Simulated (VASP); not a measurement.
# MgO (P6_3mc) in VASP: vibrations by perturbation theory with PBE

Aim: the vibrations by perturbation theory of MgO with PBE.

All numbers are computed with VASP 6.6.1; they aren't measurements. Logs are shortened: lines on timing, memory, paths and dates and some standing lists are left out, and cuts for length are marked.

## (1) The cell of the first run

Symmetry: P6_3mc, No. 186, hexagonal system. The conventional cell has a = 3.315 Å, b = 3.315 Å, c = 5.118 Å, α = 90.00°, β = 90.00°, γ = 120.00°. Within 2.6 Å of Mg (site symmetry 3m) lie 4 O at 1.99 to 2.01 Å. O (site symmetry 3m) has 4 Mg at 1.99 to 2.01 Å within 2.6 Å.

## (2) Vibrations by perturbation theory, PBE

The input, INCAR:

```
SYSTEM = MgO
ALGO = Normal ; EDIFF = 1E-8
ENCUT = 520 ; GGA = PE
IBRION = 8 ; ISIF = 2
ISMEAR = 0 ; KPAR = 2
LASPH = .True. ; LCHARG = .True.
LREAL = .False. ; LWAVE = .False.
NBANDS = 26 ; NELM = 80
NSW = 1 ; PREC = Accurate
SIGMA = 0.05
```

The input, KPOINTS:

```
k-points
0
Gamma
  8 6 4
  0 0 0
```

The input, POSCAR:

```
MgO
1.0
   -3.3150867560      0.0000000000      0.0000000000
    0.0000000000      0.0000000000     -5.1181270432
    0.0000000000     -5.7418986928      0.0000000000
Mg O
4 4
Direct
    0.5000000000      0.9938167577      0.1666666667
    0.0000000000      0.9938167577      0.6666666667
    0.0000000000      0.4938167577      0.3333333333
    0.5000000000      0.4938167577      0.8333333333
    0.5000000000      0.6015832423      0.1666666667
    0.0000000000      0.6015832423      0.6666666667
    0.0000000000      0.1015832423      0.3333333333
    0.5000000000      0.1015832423      0.8333333333
```

Potentials or basis: VASP PAW PBE potentials, release 64 (Mg, O).

The run is started by

```bash
cat potpaw_PBE.64/Mg/POTCAR potpaw_PBE.64/O/POTCAR > POTCAR
mpirun -np 2 vasp_std > vasp.out
```

OUTCAR:

```text
SYSTEM = MgO
   EDIFF = 1E-8
   ENCUT = 520
   GGA = PE
   IBRION = 8
   ISIF = 2
   ISMEAR = 0
   LASPH = .True.
   LREAL = .False.
   NELM = 80
   NSW = 1
   PREC = Accurate

 ion  position               nearest neighbor table
   1  0.500  0.994  0.167-   7 1.99   7 1.99   8 1.99   5 2.01   3 3.20   3 3.20   3 3.20   3 3.20
                             4 3.20   4 3.20   2 3.32   2 3.32   2 3.32   2 3.32
   2  0.000  0.994  0.667-   8 1.99   8 1.99   7 1.99   6 2.01   4 3.20   4 3.20   4 3.20   4 3.20
                             3 3.20   3 3.20   1 3.32   1 3.32   1 3.32   1 3.32
   3  0.000  0.494  0.333-   5 1.99   5 1.99   6 1.99   7 2.01   1 3.20   1 3.20   1 3.20   1 3.20
                             2 3.20   2 3.20   4 3.32   4 3.32   4 3.32   4 3.32
   4  0.500  0.494  0.833-   6 1.99   6 1.99   5 1.99   8 2.01   2 3.20   2 3.20   2 3.20   2 3.20
                             1 3.20   1 3.20   3 3.32   3 3.32   3 3.32   3 3.32
   5  0.500  0.602  0.167-   3 1.99   3 1.99   4 1.99   1 2.01
   6  0.000  0.602  0.667-   4 1.99   4 1.99   3 1.99   2 2.01
   7  0.000  0.102  0.333-   1 1.99   1 1.99   2 1.99   3 2.01
   8  0.500  0.102  0.833-   2 1.99   2 1.99   1 1.99   4 2.01

  LATTYP: Found a simple orthorhombic cell.
 ALAT       =     3.3150867560
 B/A-ratio  =     1.5438893217
 C/A-ratio  =     1.7320508075

  Lattice vectors:
[... 1000 lines left out ...]
  4Y     0.000000    0.481290    0.144101    0.000000    0.033587   -0.144110    0.000000    3.816330   -0.180340    0.000000  -13.335951    0.180427    0.000000    4.446405    1.093643    0.000000    3.799385   -1.094965    0.000000   -1.156277   -0.078986    0.000000    1.915230    0.080231
  4Z     0.000000   -0.144266    1.823908    0.000000    0.144180    3.151270    0.000000   -0.180116   -0.826989    0.000000    0.180110  -10.767218    0.000000    1.330656    1.260062    0.000000   -1.330682    2.360294    0.000000    0.089738   -0.124674    0.000000   -0.089620    3.123346
  5X     0.830070    0.000000    0.000000   -0.061281    0.000000    0.000000    7.605297    0.000000    0.000000    0.650851    0.000000    0.000000  -10.207615    0.000000    0.000000    0.586566    0.000000    0.000000    0.914150    0.000000    0.000000   -0.318038    0.000000    0.000000
  5Y     0.000000    1.904169    0.091155    0.000000   -1.140397   -0.091131    0.000000    3.802283   -1.330015    0.000000    4.448661    1.329987    0.000000  -12.735181    0.020661    0.000000    3.134288   -0.020333    0.000000   -0.215062    0.094923    0.000000    0.801239   -0.095246
  5Z     0.000000   -0.076161    3.130825    0.000000    0.076107   -0.122602    0.000000   -1.090840    2.360733    0.000000    1.090756    1.261128    0.000000    0.019920  -10.911651    0.000000   -0.019661   -0.331397    0.000000   -0.096123    3.033394    0.000000    0.096002    1.579571
  6X    -0.061281    0.000000    0.000000    0.830070    0.000000    0.000000    0.650851    0.000000    0.000000    7.605297    0.000000    0.000000    0.586566    0.000000    0.000000  -10.207615    0.000000    0.000000   -0.318038    0.000000    0.000000    0.914150    0.000000    0.000000
  6Y     0.000000   -1.140397   -0.091131    0.000000    1.904169    0.091155    0.000000    4.448661    1.329987    0.000000    3.802283   -1.330015    0.000000    3.134288   -0.020333    0.000000  -12.735181    0.020661    0.000000    0.801239   -0.095246    0.000000   -0.215062    0.094923
  6Z     0.000000    0.076107   -0.122602    0.000000   -0.076161    3.130825    0.000000    1.090756    1.261128    0.000000   -1.090840    2.360733    0.000000   -0.019661   -0.331397    0.000000    0.019920  -10.911651    0.000000    0.096002    1.579571    0.000000   -0.096123    3.033394
  7X     7.605297    0.000000    0.000000    0.650851    0.000000    0.000000    0.830070    0.000000    0.000000   -0.061281    0.000000    0.000000    0.914150    0.000000    0.000000   -0.318038    0.000000    0.000000  -10.207615    0.000000    0.000000    0.586566    0.000000    0.000000
  7Y     0.000000    3.802283    1.330015    0.000000    4.448661   -1.329987    0.000000    1.904169   -0.091155    0.000000   -1.140397    0.091131    0.000000   -0.215062   -0.094923    0.000000    0.801239    0.095246    0.000000  -12.735181   -0.020661    0.000000    3.134288    0.020333
  7Z     0.000000    1.090840    2.360733    0.000000   -1.090756    1.261128    0.000000    0.076161    3.130825    0.000000   -0.076107   -0.122602    0.000000    0.096123    3.033394    0.000000   -0.096002    1.579571    0.000000   -0.019920  -10.911651    0.000000    0.019661   -0.331397
  8X     0.650851    0.000000    0.000000    7.605297    0.000000    0.000000   -0.061281    0.000000    0.000000    0.830070    0.000000    0.000000   -0.318038    0.000000    0.000000    0.914150    0.000000    0.000000    0.586566    0.000000    0.000000  -10.207615    0.000000    0.000000
  8Y     0.000000    4.448661   -1.329987    0.000000    3.802283    1.330015    0.000000   -1.140397    0.091131    0.000000    1.904169   -0.091155    0.000000    0.801239    0.095246    0.000000   -0.215062   -0.094923    0.000000    3.134288    0.020333    0.000000  -12.735181   -0.020661
  8Z     0.000000   -1.090756    1.261128    0.000000    1.090840    2.360733    0.000000   -0.076107   -0.122602    0.000000    0.076161    3.130825    0.000000   -0.096002    1.579571    0.000000    0.096123    3.033394    0.000000    0.019661   -0.331397    0.000000   -0.019920  -10.911651

 Eigenvectors and eigenvalues of the dynamical matrix
 ----------------------------------------------------

   1 f  =   16.599647 THz   104.298660 2PiTHz  553.704635 cm-1    68.650594 meV
             X         Y         Z           dx          dy          dz
     -1.657543 -0.956983 -5.086480     0.000000    0.149444    0.106197
      0.000000 -3.827932 -5.086480     0.000000   -0.149444   -0.106197
      0.000000 -1.913966 -2.527417     0.000000    0.149444   -0.106197
     -1.657543 -4.784916 -2.527417     0.000000   -0.149444    0.106197
     -1.657543 -0.956983 -3.078979    -0.000000   -0.465152    0.004719
      0.000000 -3.827932 -3.078979    -0.000000    0.465152   -0.004719
      0.000000 -1.913966 -0.519916    -0.000000   -0.465152   -0.004719
     -1.657543 -4.784916 -0.519916    -0.000000    0.465152    0.004719
[... 243 lines left out ...]
  24 f/i=    0.008048 THz     0.050567 2PiTHz    0.268454 cm-1     0.033284 meV
             X         Y         Z           dx          dy          dz
     -1.657543 -0.956983 -5.086480     0.388442   -0.000000    0.000000
      0.000000 -3.827932 -5.086480     0.388442   -0.000000    0.000000
      0.000000 -1.913966 -2.527417     0.388442   -0.000000    0.000000
     -1.657543 -4.784916 -2.527417     0.388442   -0.000000    0.000000
     -1.657543 -0.956983 -3.078979     0.314822   -0.000000    0.000000
      0.000000 -3.827932 -3.078979     0.314822   -0.000000    0.000000
      0.000000 -1.913966 -0.519916     0.314822   -0.000000    0.000000
     -1.657543 -4.784916 -0.519916     0.314822   -0.000000    0.000000

--------------------------------------------------------------------------------------------------------

 ELASTIC MODULI CONTR FROM IONIC RELAXATION (kBar)
 Direction    XX          YY          ZZ          XY          YZ          ZX
 --------------------------------------------------------------------------------
 XX        -561.0320    251.8211    383.5220      0.0000      0.0000      0.0000
 YY         251.8211   -560.9383    383.4080      0.0000     -0.0000     -0.0000
 ZZ         383.5220    383.4080   -951.2452     -0.0000     -0.0000     -0.0000
 XY           0.0000      0.0000     -0.0000   -386.3941      0.0000      0.0000
 YZ           0.0000     -0.0000     -0.0000      0.0000    -94.9693     -0.0000
 ZX           0.0000     -0.0000     -0.0000      0.0000     -0.0000    -94.3916
 --------------------------------------------------------------------------------
```

OSZICAR:

```text
N       E                     dE             d eps       ncg     rms          rms(c)
DAV:   1     0.155348416142E+03    0.15535E+03   -0.15088E+04  3128   0.109E+03
DAV:   2    -0.432060186495E+02   -0.19855E+03   -0.18838E+03  4160   0.240E+02
DAV:   3    -0.555096756656E+02   -0.12304E+02   -0.12247E+02  3934   0.616E+01
DAV:   4    -0.555899922913E+02   -0.80317E-01   -0.80285E-01  3488   0.577E+00
[... 103 lines left out ...]
RMM:   9    -0.374775308690E+00    0.92204E-06   -0.17300E-08  6640   0.174E-04    0.453E-05
RMM:  10    -0.374775496392E+00   -0.18770E-06   -0.18891E-08  6699   0.138E-04    0.848E-06
RMM:  11    -0.374775595757E+00   -0.99366E-07   -0.17115E-08  6896   0.997E-05    0.432E-06
RMM:  12    -0.374775634191E+00   -0.38433E-07   -0.15090E-08  6844   0.985E-05    0.937E-07
RMM:  13    -0.374775638433E+00   -0.42427E-08    0.62368E-09  6374   0.949E-05    0.486E-07
 Linear response finished
```

Run time: 29 min. Hardware: 2 MPI ranks of AMD EPYC 7R43 (Zen 3), shared host; peak memory 0.57 GiB.

What came out:

```
Highest phonon frequency at Γ, LO-TO splitting left out : 554 cm⁻¹
```

Phonon frequencies in cm⁻¹ (negative: imaginary):
| q point | frequencies |
| --- | --- |
| (0.000, 0.000, 0.000) | 0 0 0 152 187 188 234 273 328 374 407 430 432 459 484 497 500 501 504 504 508 520 534 554 |
